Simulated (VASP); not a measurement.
# VN (Fm-3m) in VASP: notebook

VN is run at these levels: PBE; tasks: single point.

All numbers are computed with VASP 6.6.1; they aren't measurements. Logs are shortened: lines on timing, memory, paths and dates and some standing lists are left out, and cuts for length are marked.

**1. The cell of the first run**

Symmetry: Fm-3m, No. 225, cubic system. The conventional cell has a = 4.184 Å, b = 4.184 Å, c = 4.184 Å, α = 90.00°, β = 90.00°, γ = 90.00°. Within 2.8 Å of V (site symmetry m-3m) lie 6 N at 2.09 Å. N (site symmetry m-3m) has 6 V at 2.09 Å within 2.8 Å.

**2. Single point, PBE, collinear spin, ferromagnetic start**

Input file INCAR:

```
SYSTEM = VN
PREC = Accurate
ENCUT = 600
EDIFF = 1E-6
ISMEAR = 0
SIGMA = 0.1
LREAL = .False.
LASPH = .True.
NELM = 200
ALGO = Normal
ISIF = 2
LWAVE = .False.
LCHARG = .True.
ISPIN = 2
MAGMOM = 2 0
LORBIT = 11
LMAXMIX = 4
GGA = PE
LELF = .True.
LVHAR = .True.
NBANDS = 20
GGA_COMPAT = .False.
```

Input file KPOINTS:

```
Automatic mesh
0
Gamma
  8 8 8
  0 0 0
```

Input file POSCAR:

```
VN
1.0
    0.0000000000      2.0920707581      2.0920707581
    2.0920707581      0.0000000000      2.0920707581
    2.0920707581      2.0920707581      0.0000000000
V N
1 1
Direct
    0.5000000000      0.5000000000      0.5000000000
    0.0000000000      0.0000000000      0.0000000000
```

Potentials or basis: VASP PAW PBE potentials, release 64 (V_sv, N).

Started as:

```bash
$ cat potpaw_PBE.64/V_sv/POTCAR potpaw_PBE.64/N/POTCAR > POTCAR
$ mpirun -np 1 vasp_std > vasp.out
```

OUTCAR:

```text
SYSTEM = VN
   PREC = Accurate
   ENCUT = 600
   EDIFF = 1E-6
   ISMEAR = 0
   LREAL = .False.
   LASPH = .True.
   NELM = 200
   ISIF = 2
   ISPIN = 2
   LORBIT = 11
   GGA = PE

 ion  position               nearest neighbor table
   1  0.500  0.500  0.500-   2 2.09   2 2.09   2 2.09   2 2.09   2 2.09   2 2.09
   2  0.000  0.000  0.000-   1 2.09   1 2.09   1 2.09   1 2.09   1 2.09   1 2.09

  LATTYP: Found a face centered cubic cell.
 ALAT       =     4.1841415162

  Lattice vectors:

 A1 = (   0.0000000000,   2.0920707581,   2.0920707581)
 A2 = (   2.0920707581,   0.0000000000,   2.0920707581)
 A3 = (   2.0920707581,   2.0920707581,   0.0000000000)

Analysis of symmetry for initial positions (statically):
=====================================================================
 Subroutine PRICEL returns:
 Original cell was already a primitive cell.

 Routine SETGRP: Setting up the symmetry group for a
 face centered cubic supercell.

 Subroutine GETGRP returns: Found 48 space group operations
 (whereof 48 operations were pure point group operations)
 out of a pool of 48 trial point group operations.

The static configuration has the point symmetry O_h .

Analysis of symmetry for dynamics (positions and initial velocities):
=====================================================================
 Subroutine PRICEL returns:
 Original cell was already a primitive cell.

 Routine SETGRP: Setting up the symmetry group for a
 face centered cubic supercell.

 Subroutine GETGRP returns: Found 48 space group operations
 (whereof 48 operations were pure point group operations)
 out of a pool of 48 trial point group operations.

The dynamic configuration has the point symmetry O_h .

Analysis of structural, dynamic, and magnetic symmetry:
=====================================================================
 Subroutine PRICEL returns:
 Original cell was already a primitive cell.

 Routine SETGRP: Setting up the symmetry group for a
 face centered cubic supercell.

 Subroutine GETGRP returns: Found 48 space group operations
 (whereof 48 operations were pure point group operations)
 out of a pool of 48 trial point group operations.

The overall configuration has the point symmetry O_h .

 Subroutine INISYM returns: Found 48 space group operations
 (whereof 48 operations are pure point group operations),
 and found     1 'primitive' translations

----------------------------------------------------------------------------------------

                                     Primitive cell

  volume of cell :      18.3130

  direct lattice vectors                    reciprocal lattice vectors
     0.000000000  2.092070758  2.092070758    -0.238997652  0.238997652  0.238997652
[... 106 lines left out ...]
     AMIX_MAG =   1.60;   BMIX_MAG =  1.00
  volume/ion in A,a.u.               =       9.16        61.79
  Fermi-wavevector in a.u.,A,eV,Ry     =   1.627718  3.075942 36.048194  2.649467
  Thomas-Fermi vector in A             =   2.720468
   LORBIT       =     11    0 simple, 1 ext, 2 COOP (PROOUT), +10 PAW based schemes
   GGA     = PE    functional components
   LHFCALC =     F    Hartree Fock is set to
   AEXX    =    0.0000 exact exchange contribution
   IVDW    =     0    specifies the selected vdW correction
   LEPSILON=     F    determine dielectric tensor
   LRPA    =     F    only Hartree local field effects (RPA)
 spin polarized calculation
 Gauss-broadening in eV      SIGMA  =   0.10
  energy-cutoff  :      600.00
  volume of cell :       18.31
 maximum number of plane-waves:       620
   NGX = 11   NGY = 11   NGZ = 11

 number of electron      17.9999995 magnetization       0.1770581

 Free energy of the ion-electron system (eV)
  ---------------------------------------------------
  ext. energy  EPLUGINS =         0.00000000
  ---------------------------------------------------
  free energy    TOTEN  =       -19.27077332 eV

  energy without entropy =      -19.25961806  energy(sigma->0) =      -19.26519569

 E-fermi :  11.3015     XC(G=0): -13.3410

 val. band max:       11.2872823663   @ k =   0.5000   0.1250   0.0000
 cond. band min:      11.3123915180   @ k =  -0.3750   0.2500   0.1250
 fundamental gap:      0.0251091518
 Fermi energy:        11.3014642682

 spin component 1

 k-point     1 :       0.0000    0.0000    0.0000
  band No.  band energies     occupation
      1     -54.2295      1.00000
      2     -27.8846      1.00000
      3     -27.8846      1.00000
      4     -27.8846      1.00000
      5      -6.3314      1.00000
      6       9.1584      1.00000
[... 541 lines left out ...]
     19      34.7508      0.00000
     20      39.0888      0.00000

 [... further k-points ...]

 spin component 2

 k-point     1 :       0.0000    0.0000    0.0000
  band No.  band energies     occupation
      1     -54.0586      1.00000
      2     -27.7155      1.00000
      3     -27.7155      1.00000
      4     -27.7155      1.00000
      5      -6.3139      1.00000
      6       9.1637      1.00000
[... 541 lines left out ...]
     19      34.8111      0.00000
     20      39.1567      0.00000

 [... further k-points ...]
[... 5 lines left out ...]
  --------------------------------------------------------------------------------------
  -------------------------------------------------------------------------------------
  Total       -1.5164317     -1.5164317     -1.5164317      0.0000000      0.0000000      0.0000000
  in kB     -132.6704898   -132.6704898   -132.6704898      0.0000000      0.0000000      0.0000000
  external PRESSURE =    -132.6704898 kB  Pullay stress =       0.0000000 kB

 VOLUME and BASIS-vectors are now :
 -----------------------------------------------------------------------------
  energy-cutoff  :      600.00
  volume of cell :       18.31
      direct lattice vectors                 reciprocal lattice vectors
     0.000000000  2.092070758  2.092070758    -0.238997652  0.238997652  0.238997652
     2.092070758  0.000000000  2.092070758     0.238997652 -0.238997652  0.238997652
     2.092070758  2.092070758  0.000000000     0.238997652  0.238997652 -0.238997652

 POSITION                                       TOTAL-FORCE (eV/Angst)
 -----------------------------------------------------------------------------------
      2.09207      2.09207      2.09207        -0.000000     -0.000000      0.000000
      0.00000      0.00000      0.00000         0.000000      0.000000      0.000000
 -----------------------------------------------------------------------------------
    total drift:                                0.000000     -0.000000      0.000000

  FREE ENERGIE OF THE ION-ELECTRON SYSTEM (eV)
  ---------------------------------------------------
  free  energy   TOTEN  =       -19.2707733182 eV

  energy  without entropy=      -19.2596180587  energy(sigma->0) =      -19.26519569

 total charge

# of ion       s       p       d       tot
------------------------------------------
    1        2.226   6.252   3.090  11.569
    2        1.240   2.476   0.000   3.716
--------------------------------------------------
tot          3.466   8.728   3.090  15.284

 magnetization (x)

# of ion       s       p       d       tot
------------------------------------------
    1        0.001   0.001   0.162   0.164
    2        0.000   0.001   0.000   0.001
--------------------------------------------------
tot          0.002   0.002   0.162   0.165
```

stdout:

```text
POSCAR found type information on POSCAR V N
 POSCAR found :  2 types and       2 ions
 scaLAPACK will be used
 LDA part: xc-table for (Slater+PW92), standard interpolation
 POSCAR, INCAR and KPOINTS ok, starting setup
 FFT: planning ... GRIDC
 FFT: planning ... GRID_SOFT
 FFT: planning ... GRID
 WAVECAR not read
 entering main loop
```

Run time: 11 s. Hardware: 1 thread of Intel Xeon 6975P-C (Granite Rapids), shared host; peak memory 0.15 GiB.

What came out:

| Property | Result |
| --- | --- |
| Free energy | -19.2708 eV |
| Pressure | -13.3 GPa |
| Net moment | 0.18 μB per cell |
| Site moments | V +0.16; N +0.00 μB |
| Valence electrons inside the program's atomic spheres | V 11.57; N 3.72 |

**3. Single point, PBE**

This run uses another cell than the first one, of 8.72 Å³/atom, 0.952 times its volume.

Input file INCAR:

```
SYSTEM = VN
PREC = Accurate
ENCUT = 600
EDIFF = 1E-6
ISMEAR = 0
SIGMA = 0.1
LREAL = .False.
LASPH = .True.
NELM = 120
ALGO = Normal
ISIF = 2
LWAVE = .False.
LCHARG = .False.
GGA = PE
NBANDS = 16
GGA_COMPAT = .False.
```

Input file KPOINTS:

```
regular mesh
0
Gamma
  18 18 18
  0 0 0
```

Input file POSCAR:

```
VN
1.0
    0.0000000000      2.0581602468      2.0581602468
    2.0581602468      0.0000000000      2.0581602468
    2.0581602468      2.0581602468      0.0000000000
V N
1 1
Direct
    0.5000000000      0.5000000000      0.5000000000
    0.0000000000      0.0000000000      0.0000000000
```

Potentials or basis: VASP PAW PBE potentials, release 64 (V_sv, N).

Started as:

```bash
$ cat potpaw_PBE.64/V_sv/POTCAR potpaw_PBE.64/N/POTCAR > POTCAR
$ mpirun -np 1 vasp_std > vasp.out
```

It took 21 s on 1 thread of Intel Xeon 6975P-C (Granite Rapids), shared host; peak memory 0.19 GiB.

The run converged. Its results:

| Quantity | Value |
| --- | --- |
| Free energy | -19.3079 eV |
| Pressure | 0.6 GPa |
| Band gap on the k mesh | zero (band 9 reaches 12.61 eV, above the bottom of band 10 at 10.48 eV) |

Levels at points of the mesh, in eV from the Fermi level:
```csv
k point,band 7,band 8,band 9,band 10,band 11,band 12
"(0.00, 0.00, 0.00)",-2.23,-2.23,-1.54,-1.54,-1.54,-0.47
"(0.50, 0.00, 0.00)",-6.10,-6.10,0.60,0.60,1.47,5.02
"(0.50, 0.50, 0.00)",-3.83,-3.66,-3.66,0.51,1.22,1.22
```

Caveat: the run has no spin polarisation. With open d or f shells a metallic result of PBE can be an artefact of self-interaction; +U or a hybrid may open a gap.
